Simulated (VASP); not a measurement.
## Sn2As: single point with PBE

System: Sn2As, a sheet with vacuum.

```xyz
3
Lattice="3.7305 0.0000 0.0000 -1.8652 3.2307 0.0000 0.0000 0.0000 28.4949" Properties=species:S:1:pos:R:3 pbc="T T T"
Sn    0.0000    2.1538    6.6292
Sn    1.8652    1.0769   10.3708
As    0.0000    0.0000    8.5000
```

The cell was generated, and may not be a known phase.

- Program: VASP 6.6.1
- Task: single point
- Functional: PBE
- Potentials or basis: VASP PAW PBE potentials, release 64 (Sn_d, As)
- Cutoff: 400 eV
- k mesh: 12 × 12 × 1
- Occupations: gaussian, width 0.1 eV
- Spin: no spin polarisation
- Dipole correction: yes
- Further INCAR settings: ALGO = Normal; EDIFF = 1e-06; NBANDS = 24; NELMDL = -8

```yaml
Largest_force: 0.035 eV/Å
Band_gap_on_the_k_mesh: zero (an odd number of electrons rules out a gap without spin polarisation)
```

Forces in eV/Å, atoms in the order of the input:
```
Sn   0.000  0.000 -0.035
Sn   0.000  0.000  0.035
As   0.000  0.000  0.000
```

Levels at points of the mesh, in eV from the Fermi level:
```
           k point  band 12  band 13  band 14  band 15  band 16  band 17  band 18  band 19  band 20  band 21
(0.00, 0.00, 0.00)    -8.74    -5.83    -1.70     0.33     0.33     1.44     3.51     3.78     3.79     3.79
(0.50, 0.00, 0.00)    -7.45    -5.66    -4.46    -1.79    -1.44    -1.14     1.25     2.21     2.38     4.25
```

It took 2.4 min on 1 thread of Intel Xeon 8481C (shared host), peak memory 0.37 GiB.

Caveat: spin-orbit coupling is left out, which moves the levels of the heavy elements.
